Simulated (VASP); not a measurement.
# Sb2Te4O (P6/mmm) in VASP: single point with PBE

Aim: the single point of Sb2Te4O with PBE.

Everything below comes from runs of VASP 6.6.1. Logs are shortened: lines on timing, memory, paths and dates and some standing lists are left out, and cuts for length are marked.

## 1. The cell of the first run

It takes space group P6/mmm (No. 191, hexagonal). Conventional cell: a = 6.394 Å, b = 6.394 Å, c = 10.249 Å, α = 90.00°, β = 90.00°, γ = 120.00°. Within 2.6 Å of Sb (site symmetry 6mm) lie 1 O at 1.99 Å. Within 4.2 Å of Te (site symmetry mmm) lie 6 Te at 3.20 Å. Te (site symmetry 6/mmm) has 2 Sb at 3.14 Å and 6 Te at 3.20 Å within 4.1 Å. O (site symmetry 6/mmm) has 2 Sb at 1.99 Å within 2.6 Å.

The cell was generated, and may not be a known phase.

## 2. Single point, PBE

INCAR reads:

```
SYSTEM = Sb2Te4O
PREC = Accurate
ENCUT = 600
EDIFF = 1E-6
ISMEAR = 0
SIGMA = 0.15
LREAL = .FALSE.
LASPH = .TRUE.
NELM = 120
ALGO = Normal
ISIF = 2
LWAVE = .FALSE.
LCHARG = .FALSE.
GGA = PE
NBANDS = 29
GGA_COMPAT = .FALSE.
```

KPOINTS reads:

```
regular mesh
0
G
  3 3 2
  0 0 0
```

POSCAR reads:

```
Sb2Te4O
1.0
    6.3938380723     -0.0000000031      0.0000000000
   -3.1969190335      5.5372261998      0.0000000000
    0.0000000000      0.0000000000     10.2485288147
Sb Te O
2 4 1
Direct
    0.0000000000      0.0000000000      0.3062312715
    0.0000000000      0.0000000000      0.6937687285
    0.5000000000      0.0000000000      0.0000000000
    0.0000000000      0.5000000000      0.0000000000
    0.5000000000      0.5000000000      0.0000000000
    0.0000000000      0.0000000000      0.0000000000
    0.0000000000      0.0000000000      0.5000000000
```

Potentials or basis: VASP PAW PBE potentials, release 64 (Sb, Te, O).

Run with:

```console
> cat potpaw_PBE.64/Sb/POTCAR potpaw_PBE.64/Te/POTCAR potpaw_PBE.64/O/POTCAR > POTCAR
> mpirun -np 1 vasp_std > vasp.out
```

OUTCAR:

```text
SYSTEM = Sb2Te4O
   PREC = Accurate
   ENCUT = 600
   EDIFF = 1E-6
   ISMEAR = 0
   LREAL = .FALSE.
   LASPH = .TRUE.
   NELM = 120
   ISIF = 2
   GGA = PE

 ion  position               nearest neighbor table
   1  0.000  0.000  0.306-   7 1.99   6 3.14
   2  0.000  0.000  0.694-   7 1.99   6 3.14
   3  0.500  0.000  0.000-   4 3.20   4 3.20   5 3.20   5 3.20   6 3.20   6 3.20
   4  0.000  0.500  0.000-   3 3.20   3 3.20   6 3.20   6 3.20   5 3.20   5 3.20
   5  0.500  0.500  0.000-   6 3.20   6 3.20   3 3.20   3 3.20   4 3.20   4 3.20
   6  0.000  0.000  0.000-   1 3.14   2 3.14   5 3.20   5 3.20   4 3.20   4 3.20   3 3.20   3 3.20

   7  0.000  0.000  0.500-   1 1.99   2 1.99

  LATTYP: Found a hexagonal cell.
 ALAT       =     6.3938380723
 C/A-ratio  =     1.6028758781

  Lattice vectors:

 A1 = (   6.3938380723,  -0.0000000031,   0.0000000000)
 A2 = (  -3.1969190335,   5.5372261998,   0.0000000000)
 A3 = (   0.0000000000,   0.0000000000,  10.2485288147)

Analysis of symmetry for initial positions (statically):
=====================================================================
 Subroutine PRICEL returns:
 Original cell was already a primitive cell.

 Routine SETGRP: Setting up the symmetry group for a
 hexagonal supercell.

 Subroutine GETGRP returns: Found 24 space group operations
 (whereof 24 operations were pure point group operations)
 out of a pool of 24 trial point group operations.

The static configuration has the point symmetry D_6h.

Analysis of symmetry for dynamics (positions and initial velocities):
=====================================================================
 Subroutine PRICEL returns:
 Original cell was already a primitive cell.

 Routine SETGRP: Setting up the symmetry group for a
 hexagonal supercell.

 Subroutine GETGRP returns: Found 24 space group operations
 (whereof 24 operations were pure point group operations)
 out of a pool of 24 trial point group operations.

The dynamic configuration has the point symmetry D_6h.

 Subroutine INISYM returns: Found 24 space group operations
 (whereof 24 operations are pure point group operations),
 and found     1 'primitive' translations

----------------------------------------------------------------------------------------

[... 77 lines left out ...]
   ISPIN  =      1    spin polarized calculation?
   LNONCOLLINEAR =      F non collinear calculations
   LSORBIT =      F    spin-orbit coupling
   LASPH  =      T    aspherical Exc in radial PAW
   ENCUT  =  600.0 eV  44.10 Ry    6.64 a.u.  12.77 12.77 20.47*2*pi/ulx,y,z
   NELM   =    120;   NELMIN=  2; NELMDL= -5     # of ELM steps
   EDIFF  = 0.1E-05   stopping-criterion for ELM
   LREAL  =      F    real-space projection
[... 7 lines left out ...]
   TEBEG  =    0.0;   TEEND  =   0.0 temperature during run
   PSTRESS=    0.0 pullay stress
   NELECT =      40.0000    total number of electrons
   NUPDOWN=      -1.0000    fix difference up-down
   EMIN   =  10.00;   EMAX   =-10.00  energy-range for DOS
   EFERMI =   0.00;   METHOD = LEGACY
   ISMEAR =     0;   SIGMA  =   0.15  broadening in eV -4-tet -1-fermi 0-gaus
   EFERMI_NEDOS =   21; number of points for ismear=-14 and -15
   IALGO  =     38    algorithm
   IMIX   =      4    mixing-type and parameters
     AMIX     =   0.40;   BMIX     =  1.00
     AMIX_MAG =   1.60;   BMIX_MAG =  1.00
  volume/ion in A,a.u.               =      51.83       349.80
  Fermi-wavevector in a.u.,A,eV,Ry     =   0.784976  1.483389  8.383736  0.616187
  Thomas-Fermi vector in A             =   1.889218
   LORBIT       =      0    0 simple, 1 ext, 2 COOP (PROOUT), +10 PAW based schemes
   GGA     = PE    functional components
   LHFCALC =     F    Hartree Fock is set to
   AEXX    =    0.0000 exact exchange contribution
   IVDW    =     0    specifies the selected vdW correction
   LEPSILON=     F    determine dielectric tensor
   LRPA    =     F    only Hartree local field effects (RPA)
 non-spin polarized calculation
 Gauss-broadening in eV      SIGMA  =   0.15
  energy-cutoff  :      600.00
  volume of cell :      362.84
 maximum number of plane-waves:     12120
 NGX is ok and might be reduce to    54

 number of electron      39.9999999 magnetization

 Free energy of the ion-electron system (eV)
  ---------------------------------------------------
  ext. energy  EPLUGINS =         0.00000000
  ---------------------------------------------------
  free energy    TOTEN  =       -22.94605974 eV

  energy without entropy =      -22.85032570  energy(sigma->0) =      -22.89819272

 E-fermi :   1.2460     XC(G=0):  -6.3719

 val. band max:        1.1543816153   @ k =   0.3333   0.3333   0.5000
 cond. band min:       1.2466432146   @ k =   0.3333  -0.0000   0.0000
 fundamental gap:      0.0922615993
 Fermi energy:         1.2460017585

 k-point     1 :       0.0000    0.0000    0.0000
  band No.  band energies     occupation
      1     -18.0568      2.00000
      2     -11.7700      2.00000
      3      -8.8720      2.00000
      4      -8.7850      2.00000
      5      -8.4426      2.00000
      6      -8.4426      2.00000
[... 181 lines left out ...]
     28       5.5486      0.00000
     29       6.1779      0.00000

------------------------ aborting loop because EDIFF is reached ----------------------------------------

  FORCE on cell =-STRESS in cart. coord.  units (eV):
  Direction    XX          YY          ZZ          XY          YZ          ZX
  --------------------------------------------------------------------------------------
  -------------------------------------------------------------------------------------
  Total       -0.1784548     -0.1784548      0.1224488      0.0000000     -0.0000000      0.0000000
  in kB       -0.7879950     -0.7879950      0.5406918      0.0000000     -0.0000000      0.0000000
  external PRESSURE =      -0.3450994 kB  Pullay stress =       0.0000000 kB

 VOLUME and BASIS-vectors are now :
 -----------------------------------------------------------------------------
  energy-cutoff  :      600.00
  volume of cell :      362.84
      direct lattice vectors                 reciprocal lattice vectors
     6.393838072 -0.000000003  0.000000000     0.156400583  0.090297918  0.000000000
    -3.196919033  5.537226200  0.000000000     0.000000000  0.180595837  0.000000000
     0.000000000  0.000000000 10.248528815     0.000000000  0.000000000  0.097574981

 POSITION                                       TOTAL-FORCE (eV/Angst)
 -----------------------------------------------------------------------------------
      0.00000      0.00000      3.13842         0.000000     -0.000000     -0.009415
      0.00000      0.00000      7.11011        -0.000000      0.000000      0.009415
      3.19692     -0.00000      0.00000         0.000000     -0.000000      0.000000
     -1.59846      2.76861      0.00000         0.000000     -0.000000      0.000000
      1.59846      2.76861      0.00000         0.000000     -0.000000      0.000000
      0.00000      0.00000      0.00000         0.000000     -0.000000      0.000000
      0.00000      0.00000      5.12426         0.000000     -0.000000      0.000000
 -----------------------------------------------------------------------------------
    total drift:                                0.000000     -0.000000      0.000000

  FREE ENERGIE OF THE ION-ELECTRON SYSTEM (eV)
  ---------------------------------------------------
  free  energy   TOTEN  =       -22.9460597408 eV

  energy  without entropy=      -22.8503257040  energy(sigma->0) =      -22.89819272
```

Run time: 2.1 min. Hardware: 1 thread of Intel Xeon (Emerald Rapids), shared host; peak memory 0.58 GiB.

Results:

| Item | Value |
| --- | --- |
| Free energy | -22.9461 eV |
| Pressure | 0.0 GPa |
| Largest force | 0.009 eV/Å |
| Band gap on the k mesh | zero (bands 20 and 21 overlap by 0.71 eV) |

Forces in eV/Å, atoms in the order of the input:
```
Sb   0.000  0.000 -0.009
Sb   0.000  0.000  0.009
Te   0.000  0.000  0.000
Te   0.000  0.000  0.000
Te   0.000  0.000  0.000
Te   0.000  0.000  0.000
O    0.000  0.000  0.000
```

Levels at points of the mesh, in eV from the Fermi level:
```csv
k point,band 17,band 18,band 19,band 20,band 21,band 22
"(0.00, 0.00, 0.00)",-0.37,-0.33,-0.33,0.59,0.59,1.52
"(0.00, 0.00, 0.50)",-0.37,-0.12,-0.12,0.35,0.35,1.49
```

Caveat: the k points lie up to 0.38 Å⁻¹ apart, too coarse for converged energies and pressures of a metal; spin-orbit coupling is left out, which moves the levels of the heavy elements.

The gap in the log of VASP goes by the Fermi energy; the results here count the filled bands.